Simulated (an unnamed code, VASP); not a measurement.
**One calculation of Sn2HgS4, two programs**

File INCAR:

```
SYSTEM = Sn2HgS4
PREC = Accurate ; ENCUT = 500
EDIFF = 1E-6 ; ISMEAR = -1
SIGMA = 0.1 ; LREAL = .FALSE.
LASPH = .TRUE. ; NELM = 120
ALGO = Normal ; ISIF = 2
LWAVE = .FALSE. ; LCHARG = .TRUE.
GGA = PE ; LELF = .TRUE.
LVHAR = .TRUE. ; NBANDS = 77
GGA_COMPAT = .FALSE.
```

Contents of KPOINTS:

```
Automatic mesh
0
G
  6 6 6
  0 0 0
```

POSCAR

```
Sn2HgS4
1.0
    0.0000000000      5.3700160000      5.3700160000
    5.3700160000      0.0000000000      5.3700160000
    5.3700160000      5.3700160000      0.0000000000
Hg Sn S
2 4 8
Direct
    0.0000000000      0.0000000000      0.0000000000
    0.2500000000      0.2500000000      0.2500000000
    0.6250000000      0.6250000000      0.6250000000
    0.1250000000      0.6250000000      0.6250000000
    0.6250000000      0.6250000000      0.1250000000
    0.6250000000      0.1250000000      0.6250000000
    0.3880000000      0.3880000000      0.3880000000
    0.4140000000      0.8620000000      0.8620000000
    0.3880000000      0.3880000000      0.8360000000
    0.8620000000      0.4140000000      0.8620000000
    0.8360000000      0.3880000000      0.3880000000
    0.8620000000      0.8620000000      0.8620000000
    0.3880000000      0.8360000000      0.3880000000
    0.8620000000      0.8620000000      0.4140000000
```

Input for the unnamed code:

```yaml
crystal:
  lattice:
    - [0.0, 5.370016, 5.370016]
    - [5.370016, 0.0, 5.370016]
    - [5.370016, 5.370016, 0.0]
  atoms:
    - { symbol: Hg, position: [0.0, 0.0, 0.0] }
    - { symbol: Hg, position: [0.25, 0.25, 0.25] }
    - { symbol: Sn, position: [0.625, 0.625, 0.625] }
    - { symbol: Sn, position: [0.125, 0.625, 0.625] }
    - { symbol: Sn, position: [0.625, 0.625, 0.125] }
    - { symbol: Sn, position: [0.625, 0.125, 0.625] }
    - { symbol: S, position: [0.388, 0.388, 0.388] }
    - { symbol: S, position: [0.414, 0.862, 0.862] }
    - { symbol: S, position: [0.388, 0.388, 0.836] }
    - { symbol: S, position: [0.862, 0.414, 0.862] }
    - { symbol: S, position: [0.836, 0.388, 0.388] }
    - { symbol: S, position: [0.862, 0.862, 0.862] }
    - { symbol: S, position: [0.388, 0.836, 0.388] }
    - { symbol: S, position: [0.862, 0.862, 0.414] }
  symmetry: { tolerance: 0.0003 }
kpoints:
  mp_grid: { grid: [6, 6, 6], shift: [0, 0, 0] }
  band_path:
    path:
      - [0.0, 0.0, 0.0]
      - [0.5, 0.0, 0.5]
      - [0.625, 0.25, 0.625]
      - [0.375, 0.375, 0.75]
      - [0.0, 0.0, 0.0]
      - [0.5, 0.5, 0.5]
      - [0.5, 0.25, 0.75]
      - [0.5, 0.0, 0.5]
    npoints: 8
magnetization:
  spin_polarized: false
scf:
  occupations: { method: fermi_dirac }
  lower_state_search: "off"
  max_iter: 200
hamiltonian:
  pseudopotentials: { kind: paw }
  xc: pbe
basis:
  ecutwfc: 420
  fft_grid_basis: typed
output:
  forces: true
  stress: true
  eigenvalues: true
  bader: true
  populations: true
  elf: true
  write_potential: true
  volumetric_format: npy
  dos:
    e_range: [-12, 8]
    de: 0.05
    projected: { site_lists: { Hg: [Hg], S: [S], Sn: [Sn] } }
checkpoint:
  read: saved_state
```

Alike in both runs: task single point; functional PBE; k mesh 6 × 6 × 6; no spin polarisation.

|  | VASP | unnamed code |
| --- | --- | --- |
| version | VASP 6.6.1 | unnamed code |
| potentials or method | VASP PAW PBE potentials, release 64 (Hg, Sn_d, S) | PAW plane waves |
| plane-wave cutoff (eV) | 500 | 420 |
| occupations | fermi-dirac, width 0.1 eV | fermi-dirac |
| valence electrons in the cell | 128 | 144 |

The unnamed code gave:

* pressure (GPa): 13.3
* rms of the force components (eV/Å): 0.762

**Question.** What did VASP give for the same quantities?

**Answer.** Pressure (GPa): 13.4; rms of the force components (eV/Å): 0.748.

Atom by atom the forces differ by 0.015 eV/Å (rms over components). VASP's potentials hold 128 valence electrons a cell and the unnamed code's 144, so a difference there can come from the potentials and not from the codes.

Spin-orbit coupling is off throughout.
